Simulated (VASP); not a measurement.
# ScAl2N3 (P3m1) in VASP: notebook

The runs below take ScAl2N3 through single point, relaxation of cell and atoms, with PBE.

All numbers are computed with VASP 6.6.1; they aren't measurements. Logs are shortened: lines on timing, memory, paths and dates and some standing lists are left out, and cuts for length are marked.

## Step 1: The cell of the first run

Symmetry: P3m1, No. 156, trigonal system. Conventional cell: a = 3.157 Å, b = 3.157 Å, c = 7.988 Å, α = 90.00°, β = 90.00°, γ = 120.00°. Sc (site symmetry 3m) has 6 N at 2.03 to 2.66 Å and 1 Al at 2.71 Å within 2.8 Å. Al (site symmetry 3m) has 4 N at 1.86 to 1.93 Å within 2.5 Å. Within 2.5 Å of Al (site symmetry 3m) lie 4 N at 1.88 to 1.98 Å. Within 2.5 Å of N (site symmetry 3m) lie 1 Al at 1.86 Å and 3 Sc at 2.03 Å. Within 2.5 Å of N (site symmetry 3m) lie 4 Al at 1.88 to 1.93 Å. Within 2.7 Å of N (site symmetry 3m) lie 3 Al at 1.98 Å and 3 Sc at 2.66 Å.

## Step 2: Single point, PBE

INCAR reads:

```
SYSTEM = ScAl2N3
PREC     = Accurate       ! precision mode
ENCUT    = 1330           ! plane-wave cutoff, eV
EDIFF    = 1E-6           ! SCF threshold, eV
ISMEAR   = 0              ! smearing method
SIGMA    = 0.15           ! smearing width, eV
LREAL    = .FALSE.        ! projectors in reciprocal space
LASPH    = .TRUE.         ! aspherical terms in the spheres
NELM     = 120            ! most SCF steps
ALGO     = Normal         ! electronic algorithm
ISIF     = 2              ! what is computed and relaxed
LWAVE    = .FALSE.        ! write WAVECAR
LCHARG   = .FALSE.        ! write CHGCAR
GGA      = PE             ! functional
NBANDS   = 25             ! bands
GGA_COMPAT= .FALSE.
```

KPOINTS reads:

```
Automatic mesh
0
G
  4 4 2
  0 0 0
```

POSCAR reads:

```
ScAl2N3
1.0
    3.1565415537      0.0000000000      0.0000000000
   -1.5782707769      2.7336451736      0.0000000000
    0.0000000000      0.0000000000      7.9882101848
Sc Al N
1 2 3
Direct
    0.0000000000      0.0000000000      0.2248216280
    0.6666666667      0.3333333333      0.5696617640
    0.0000000000      0.0000000000      0.8861372382
    0.6666666667      0.3333333333      0.3370860818
    0.0000000000      0.0000000000      0.6505796197
    0.3333333333      0.6666666667     -0.0182863317
```

Potentials or basis: VASP PAW PBE potentials, release 64 (Sc_sv, Al, N_h).

On the command line:

```sh
$ cat potpaw_PBE.64/Sc_sv/POTCAR potpaw_PBE.64/Al/POTCAR potpaw_PBE.64/N_h/POTCAR > POTCAR
$ mpirun -np 1 vasp_std > vasp.out
```

OUTCAR:

```text
SYSTEM = ScAl2N3
   PREC = Accurate
   ENCUT = 1330
   EDIFF = 1E-6
   ISMEAR = 0
   LREAL = .FALSE.
   LASPH = .TRUE.
   NELM = 120
   ISIF = 2
   GGA = PE

 ion  position               nearest neighbor table
   1  0.000  0.000  0.225-   4 2.03   4 2.03   4 2.03   3 2.71   2 3.30   2 3.30   2 3.30
   2  0.667  0.333  0.570-   4 1.86   5 1.93   5 1.93   5 1.93   3 3.12   3 3.12   3 3.12   1 3.30
                             1 3.30   1 3.30
   3  0.000  0.000  0.886-   5 1.88   6 1.98   6 1.98   6 1.98   1 2.71   2 3.12   2 3.12   2 3.12

   4  0.667  0.333  0.337-   2 1.86   1 2.03   1 2.03   1 2.03
   5  0.000  0.000  0.651-   3 1.88   2 1.93   2 1.93   2 1.93
   6  0.333  0.667  0.982-   3 1.98   3 1.98   3 1.98

  LATTYP: Found a hexagonal cell.
 ALAT       =     3.1565415537
 C/A-ratio  =     2.5306843103

  Lattice vectors:

 A1 = (   3.1565415537,   0.0000000000,   0.0000000000)
 A2 = (  -1.5782707769,   2.7336451736,   0.0000000000)
 A3 = (   0.0000000000,   0.0000000000,   7.9882101848)

Analysis of symmetry for initial positions (statically):
=====================================================================
 Subroutine PRICEL returns:
 Original cell was already a primitive cell.

 Routine SETGRP: Setting up the symmetry group for a
 hexagonal supercell.

 Subroutine GETGRP returns: Found  6 space group operations
 (whereof  6 operations were pure point group operations)
 out of a pool of 24 trial point group operations.

The static configuration has the point symmetry C_3v.

Analysis of symmetry for dynamics (positions and initial velocities):
=====================================================================
 Subroutine PRICEL returns:
 Original cell was already a primitive cell.

 Routine SETGRP: Setting up the symmetry group for a
 hexagonal supercell.

 Subroutine GETGRP returns: Found  6 space group operations
 (whereof  6 operations were pure point group operations)
 out of a pool of 24 trial point group operations.

The dynamic configuration has the point symmetry C_3v.

 Subroutine INISYM returns: Found  6 space group operations
 (whereof  6 operations are pure point group operations),
 and found     1 'primitive' translations

----------------------------------------------------------------------------------------

                                     Primitive cell

  volume of cell :      68.9292

  direct lattice vectors                    reciprocal lattice vectors
     3.156541554  0.000000000  0.000000000     0.316802419  0.182905962  0.000000000
    -1.578270777  2.733645174  0.000000000     0.000000000  0.365811924  0.000000000
     0.000000000  0.000000000  7.988210185     0.000000000  0.000000000  0.125184488

  length of vectors
     3.156541554  3.156541554  7.988210185     0.365811924  0.365811924  0.125184488

  position of ions in fractional coordinates (direct lattice)
     0.000000000  0.000000000  0.224821628
     0.666666667  0.333333333  0.569661764
     0.000000000  0.000000000  0.886137238
     0.666666667  0.333333333  0.337086082
     0.000000000  0.000000000  0.650579620
     0.333333333  0.666666667  0.981713668

  ion indices of the primitive-cell ions
   primitive index   ion index
                 1           1
                 2           2
                 3           3
                 4           4
                 5           5
                 6           6

----------------------------------------------------------------------------------------

 KPOINTS: Automatic mesh

Automatic generation of k-mesh.
 Grid dimensions read from file:
 generate k-points for:    4    4    2

 Generating k-lattice:

  Cartesian coordinates                     Fractional coordinates (reciprocal lattice)
     0.079200605  0.045726490  0.000000000     0.250000000  0.000000000  0.000000000
     0.000000000  0.091452981  0.000000000     0.000000000  0.250000000  0.000000000
     0.000000000  0.000000000  0.062592244     0.000000000  0.000000000  0.500000000

  Length of vectors
     0.091452981  0.091452981  0.062592244

  Shift w.r.t. Gamma in fractional coordinates (k-lattice)
     0.000000000  0.000000000  0.000000000

 Subroutine IBZKPT returns following result:
 ===========================================

 Found      8 irreducible k-points:

 Following reciprocal coordinates:
            Coordinates               Weight
  0.000000  0.000000  0.000000      1.000000
  0.250000  0.000000  0.000000      6.000000
  0.500000  0.000000  0.000000      3.000000
  0.250000  0.250000  0.000000      6.000000
  0.000000  0.000000  0.500000      1.000000
  0.250000  0.000000  0.500000      6.000000
  0.500000  0.000000  0.500000      3.000000
  0.250000  0.250000  0.500000      6.000000
   k-points           NKPTS =      8   k-points in BZ     NKDIM =      8   number of bands    NBANDS=     25
   number of dos      NEDOS =    301   number of ions     NIONS =      6
   total plane-waves  NPLWV = 153600
   dimension x,y,z NGX =    40 NGY =   40 NGZ =   96
   dimension x,y,z NGXF=    80 NGYF=   80 NGZF=  192
   ions per type =               1   2   3
   NGX,Y,Z   is equivalent  to a cutoff of  21.07, 21.07, 19.98 a.u.
   NGXF,Y,Z  is equivalent  to a cutoff of  42.13, 42.13, 39.96 a.u.
 SYSTEM =  ScAl2N3
   PREC   = accura    normal or accurate (medium, high low for compatibility)
   ISTART =      0    job   : 0-new  1-cont  2-samecut
   ICHARG =      2    charge: 1-file 2-atom 10-const
   ISPIN  =      1    spin polarized calculation?
   LNONCOLLINEAR =      F non collinear calculations
   LSORBIT =      F    spin-orbit coupling
   LASPH  =      T    aspherical Exc in radial PAW
   ENCUT  = 1330.0 eV  97.75 Ry    9.89 a.u.   9.39  9.39 23.75*2*pi/ulx,y,z
   NELM   =    120;   NELMIN=  2; NELMDL= -5     # of ELM steps
   EDIFF  = 0.1E-05   stopping-criterion for ELM
   LREAL  =      F    real-space projection
   EDIFFG = 0.1E-04   stopping-criterion for IOM
   NSW    =      0    number of steps for IOM
   IBRION =     -1    ionic relax: 0-MD 1-quasi-New 2-CG
   NFREE  =      0    steps in history (QN), initial steepest desc. (CG)
   ISIF   =      2    stress and relaxation
   ISYM   =      2    0-nonsym 1-usesym 2-fastsym
   POTIM  = 0.5000    time-step for ionic-motion
   TEBEG  =    0.0;   TEEND  =   0.0 temperature during run
   PSTRESS=    0.0 pullay stress
   NELECT =      32.0000    total number of electrons
   NUPDOWN=      -1.0000    fix difference up-down
   EMIN   =  10.00;   EMAX   =-10.00  energy-range for DOS
   EFERMI =   0.00;   METHOD = LEGACY
   ISMEAR =     0;   SIGMA  =   0.15  broadening in eV -4-tet -1-fermi 0-gaus
   EFERMI_NEDOS =   21; number of points for ismear=-14 and -15
   IALGO  =     38    algorithm
   IMIX   =      4    mixing-type and parameters
     AMIX     =   0.40;   BMIX     =  1.00
     AMIX_MAG =   1.60;   BMIX_MAG =  1.00
  volume/ion in A,a.u.               =      11.49        77.53
  Fermi-wavevector in a.u.,A,eV,Ry     =   1.267624  2.395462 21.862801  1.606871
  Thomas-Fermi vector in A             =   2.400762
   LORBIT       =      0    0 simple, 1 ext, 2 COOP (PROOUT), +10 PAW based schemes
   GGA     = PE    functional components
   LHFCALC =     F    Hartree Fock is set to
   AEXX    =    0.0000 exact exchange contribution
   IVDW    =     0    specifies the selected vdW correction
   LEPSILON=     F    determine dielectric tensor
   LRPA    =     F    only Hartree local field effects (RPA)
 non-spin polarized calculation
 Gauss-broadening in eV      SIGMA  =   0.15
  energy-cutoff  :     1330.00
  volume of cell :       68.93
 maximum number of plane-waves:      7679
 NGX is ok and might be reduce to    40

 number of electron      32.0000000 magnetization

 Free energy of the ion-electron system (eV)
  ---------------------------------------------------
  ext. energy  EPLUGINS =         0.00000000
  ---------------------------------------------------
  free energy    TOTEN  =       -46.75867189 eV

  energy without entropy =      -46.75867189  energy(sigma->0) =      -46.75867189

 E-fermi :   6.0661     XC(G=0): -10.9288

 val. band max:        5.3294999450   @ k =   0.2500   0.2500   0.5000
 cond. band min:       8.6006894091   @ k =   0.5000   0.0000   0.5000
 fundamental gap:      3.2711894641
 Fermi energy:         6.0661095467

 k-point     1 :       0.0000    0.0000    0.0000
  band No.  band energies     occupation
      1     -41.8494      2.00000
      2     -20.7001      2.00000
      3     -20.2621      2.00000
      4     -20.2621      2.00000
      5      -9.2448      2.00000
      6      -8.0053      2.00000
[... 17 lines left out ...]
     24      13.1788      0.00000
     25      15.2437      0.00000

 k-point     2 :       0.2500    0.0000    0.0000
  band No.  band energies     occupation
      1     -41.8132      2.00000
      2     -20.6599      2.00000
      3     -20.5441      2.00000
      4     -20.3234      2.00000
      5      -8.5724      2.00000
      6      -7.5056      2.00000
[... 17 lines left out ...]
     24      14.0778      0.00000
     25      14.8745      0.00000

 k-point     3 :       0.5000    0.0000    0.0000
  band No.  band energies     occupation
      1     -41.7767      2.00000
      2     -20.8511      2.00000
      3     -20.5781      2.00000
      4     -20.3839      2.00000
      5      -7.6476      2.00000
      6      -6.9262      2.00000
[... 17 lines left out ...]
     24      13.7983      0.00000
     25      14.4747      0.00000

 k-point     4 :       0.2500    0.2500    0.0000
  band No.  band energies     occupation
      1     -41.7767      2.00000
      2     -20.7513      2.00000
      3     -20.5762      2.00000
      4     -20.4929      2.00000
      5      -7.6860      2.00000
      6      -6.9232      2.00000
[... 17 lines left out ...]
     24      14.6251      0.00000
     25      14.8771      0.00000

 k-point     5 :       0.0000    0.0000    0.5000
  band No.  band energies     occupation
      1     -41.8494      2.00000
      2     -20.7002      2.00000
      3     -20.2621      2.00000
      4     -20.2621      2.00000
      5      -9.1682      2.00000
      6      -8.2158      2.00000
[... 17 lines left out ...]
     24      13.2205      0.00000
     25      15.3589      0.00000

 k-point     6 :       0.2500    0.0000    0.5000
  band No.  band energies     occupation
      1     -41.8132      2.00000
      2     -20.6599      2.00000
      3     -20.5441      2.00000
      4     -20.3234      2.00000
      5      -8.5346      2.00000
      6      -7.6023      2.00000
[... 17 lines left out ...]
     24      14.1088      0.00000
     25      14.5825      0.00000

 k-point     7 :       0.5000    0.0000    0.5000
  band No.  band energies     occupation
      1     -41.7767      2.00000
      2     -20.8511      2.00000
      3     -20.5781      2.00000
      4     -20.3839      2.00000
      5      -7.6334      2.00000
      6      -6.9622      2.00000
[... 17 lines left out ...]
     24      13.6782      0.00000
     25      13.9953      0.00000

 k-point     8 :       0.2500    0.2500    0.5000
  band No.  band energies     occupation
      1     -41.7767      2.00000
      2     -20.7513      2.00000
      3     -20.5762      2.00000
      4     -20.4929      2.00000
      5      -7.6822      2.00000
      6      -6.9241      2.00000
[... 17 lines left out ...]
     24      14.5401      0.00000
     25      14.6921      0.00000

------------------------ aborting loop because EDIFF is reached ----------------------------------------

  FORCE on cell =-STRESS in cart. coord.  units (eV):
  Direction    XX          YY          ZZ          XY          YZ          ZX
  --------------------------------------------------------------------------------------
  -------------------------------------------------------------------------------------
  Total        0.0440965      0.0440965      0.1955974     -0.0000000      0.0000000      0.0000000
  in kB        1.0249699      1.0249699      4.5464292     -0.0000000      0.0000000      0.0000000
  external PRESSURE =       2.1987897 kB  Pullay stress =       0.0000000 kB

 VOLUME and BASIS-vectors are now :
 -----------------------------------------------------------------------------
  energy-cutoff  :     1330.00
  volume of cell :       68.93
      direct lattice vectors                 reciprocal lattice vectors
     3.156541554  0.000000000  0.000000000     0.316802419  0.182905962  0.000000000
    -1.578270777  2.733645174  0.000000000     0.000000000  0.365811924  0.000000000
     0.000000000  0.000000000  7.988210185     0.000000000  0.000000000  0.125184488

 POSITION                                       TOTAL-FORCE (eV/Angst)
 -----------------------------------------------------------------------------------
      0.00000      0.00000      1.79592         0.000000      0.000000     -0.084737
      1.57827      0.91122      4.55058         0.000000      0.000000      0.007727
      0.00000      0.00000      7.07865         0.000000      0.000000     -0.000788
      1.57827      0.91122      2.69271        -0.000000     -0.000000      0.100774
      0.00000      0.00000      5.19697         0.000000      0.000000      0.000194
     -0.00000      1.82243      7.84214        -0.000000      0.000000     -0.023170
 -----------------------------------------------------------------------------------
    total drift:                               -0.000000     -0.000000     -0.001365

  FREE ENERGIE OF THE ION-ELECTRON SYSTEM (eV)
  ---------------------------------------------------
  free  energy   TOTEN  =       -46.7586718947 eV

  energy  without entropy=      -46.7586718947  energy(sigma->0) =      -46.75867189
```

It took 82 s on 1 thread of AMD EPYC 7R43 (Zen 3), shared host; peak memory 0.34 GiB.

What came out:

```
Free energy            : -46.7587 eV
Pressure               : 0.2 GPa
Largest force          : 0.101 eV/Å
Band gap on the k mesh : 3.27 eV (least direct gap 3.52 eV)
```

Forces in eV/Å, atoms in the order of the input:
```
Sc   0.000  0.000 -0.085
Al   0.000  0.000  0.008
Al   0.000  0.000 -0.001
N    0.000  0.000  0.101
N    0.000  0.000  0.000
N    0.000  0.000 -0.023
```

Caveat: the k points lie up to 0.57 Å⁻¹ apart. A k mesh can miss the band edges.

## Step 3: Relaxation of cell and atoms, PBE

This run uses another cell than the first one, of 12.09 Å³/atom.

INCAR reads:

```
PREC     = Accurate       # precision mode
ENCUT    = 600            # plane-wave cutoff, eV
EDIFF    = 1E-7           # SCF threshold, eV
ISMEAR   = 0              # smearing method
SIGMA    = 0.15           # smearing width, eV
LREAL    = F              # projectors in reciprocal space
LASPH    = T              # aspherical terms in the spheres
NELM     = 120            # most SCF steps
ALGO     = Normal         # electronic algorithm
ISIF     = 3              # what is computed and relaxed
LWAVE    = F              # write WAVECAR
LCHARG   = F              # write CHGCAR
GGA      = PE             # functional
IBRION   = 2              # ionic algorithm
NSW      = 36             # ionic steps
EDIFFG   = -0.08          # ionic threshold
GGA_COMPAT= F            
NELMIN   = 4
```

KPOINTS reads:

```
Automatic mesh
0
Gamma
  5 5 1
```

POSCAR reads:

```
ScAl2N3
1.0
    2.7174378600      0.0000000000      0.0000000000
   -1.3587189300      2.3533702200      0.0000000000
    0.0000000000      0.0000000000     11.3401174000
Sc Al N
1 2 3
Direct
    0.3333333300      0.6666666700      0.1190370000
    0.3333333300      0.6666666700      0.7488420000
    0.6666666700      0.3333333300      0.2620630000
    0.6666666700      0.3333333300      0.8612840200
    0.6666666700      0.3333333300      0.6362540100
    0.3333333300      0.6666666700      0.3725189900
```

Potentials or basis: VASP PAW PBE potentials, release 64 (Sc_sv, Al, N).

On the command line:

```sh
$ cat potpaw_PBE.64/Sc_sv/POTCAR potpaw_PBE.64/Al/POTCAR potpaw_PBE.64/N/POTCAR > POTCAR
$ mpirun -np 1 vasp_std > vasp.out
```

Wall time 8.4 min (1 thread of Intel Xeon 8481C, shared host); peak memory 0.24 GiB.

The run converged. Its results:

- Free energy: -45.4652 eV
- Relaxed volume: 12.04 Å³/atom
- Relaxed cell: a = 3.178 Å, b = 3.178 Å, c = 8.262 Å, α = 90.00°, β = 90.00°, γ = 120.00°
- Space group after relaxing (to 0.1 Å): P3m1 (No. 156)
- Energy gained by relaxing: 2602.8 meV/atom
- Ionic steps: 36
- Pressure after relaxing: 0.2 GPa
- Largest force after relaxing: 0.059 eV/Å
- Band gap on the k mesh: 2.79 eV (least direct gap 3.18 eV)

Forces on the atoms (eV/Å):
```
Sc   0.000  0.000  0.002
Al   0.000  0.000  0.020
Al   0.000  0.000 -0.035
N    0.000  0.000  0.023
N    0.000  0.000  0.049
N    0.000  0.000 -0.059
```

Stress tensor (GPa, compression positive):
```
-0.02  0.00  0.00
 0.00 -0.02  0.00
 0.00  0.00  0.52
```

Step by step:
| step | energy change (eV) | largest force (eV/Å) | pressure (GPa) | volume (Å³) |
| --- | --- | --- | --- | --- |
| 1 | 0.0000 | 11.6355 | 25.41 | 72.52 |
| 2 | -6.5664 | 3.2944 | -10.33 | 94.28 |
| 3 | -6.7902 | 3.4402 | -12.56 | 97.56 |
| 4 | -6.9676 | 3.5723 | -16.60 | 104.31 |
| 5 | -10.6093 | 2.4393 | -5.69 | 84.76 |
| 6 | -11.0934 | 3.1685 | 8.66 | 74.50 |
| 7 | -11.1779 | 2.2831 | 2.47 | 77.99 |
| 8 | -11.1868 | 2.4307 | 3.48 | 77.34 |
| 9 | -11.6583 | 2.7544 | -1.46 | 76.97 |
| 10 | -11.6625 | 2.8117 | -1.80 | 76.89 |
| 11 | -12.3316 | 3.9461 | -3.31 | 75.95 |
| 12 | -14.4280 | 4.2497 | -0.19 | 72.97 |
| 13 | -11.5582 | 13.0122 | 34.72 | 66.19 |
| 14 | -14.4675 | 4.1946 | 2.03 | 71.61 |
| 15 | -14.2704 | 3.5141 | 11.80 | 69.02 |
| 16 | -14.5746 | 3.3945 | 5.31 | 70.51 |
| 17 | -15.3645 | 1.3670 | 2.92 | 73.72 |
| 18 | -15.3649 | 1.3692 | 2.94 | 73.86 |
| 19 | -15.4782 | 0.8502 | -3.24 | 76.47 |
| 20 | -15.4963 | 0.3613 | -1.74 | 75.74 |
| 21 | -15.5167 | 0.4310 | 1.21 | 74.53 |
| 22 | -15.5168 | 0.4280 | 1.08 | 74.58 |
| 23 | -15.5334 | 0.2775 | 0.10 | 74.80 |
| 24 | -15.5346 | 0.3216 | -0.22 | 74.88 |
| 25 | -15.5457 | 0.3211 | -0.31 | 74.77 |
| 26 | -15.5606 | 0.5818 | -0.56 | 74.48 |
| 27 | -15.5657 | 0.5584 | -0.60 | 74.38 |
| 28 | -15.5792 | 0.4893 | -0.74 | 74.10 |
| 29 | -15.5958 | 0.5063 | -1.01 | 73.52 |
| 30 | -15.5643 | 0.7471 | -1.45 | 72.37 |
| 31 | -15.5974 | 0.5356 | -1.09 | 73.34 |
| 32 | -15.6071 | 0.3310 | -0.67 | 72.96 |
| 33 | -15.6137 | 0.1896 | 0.20 | 72.26 |
| 34 | -15.6138 | 0.1809 | 0.12 | 72.32 |
| 35 | -15.6157 | 0.1027 | 0.14 | 72.28 |
| 36 | -15.6165 | 0.0590 | 0.16 | 72.24 |

Final structure:
```
Sc Al N
1.0
     3.17751    0.00000    0.00000
    -1.58876    2.75181    0.00000
     0.00000    0.00000    8.26207
Sc Al N
1 2 3
Direct
  0.33333 0.66667 0.05135
  0.33333 0.66667 0.68535
  0.66667 0.33333 0.38179
  0.66667 0.33333 0.94808
  0.66667 0.33333 0.61645
  0.33333 0.66667 0.31699
```

Levels at points of the mesh, in eV from the valence-band top:
| k point | band 13 | band 14 | band 15 | band 16 | band 17 | band 18 | band 19 | band 20 |
| --- | --- | --- | --- | --- | --- | --- | --- | --- |
| (0.00, 0.00, 0.00) | -0.71 | -0.51 | -0.39 | -0.39 | 2.79 | 5.31 | 5.47 | 5.47 |

Caveat: the k points lie up to 0.76 Å⁻¹ apart in the final cell; a cell axis changed by over 15 % at a fixed basis, so the end point is rough; the relaxation stopped at a loose force limit of 0.08 eV/Å, so its end isn't a converged minimum.
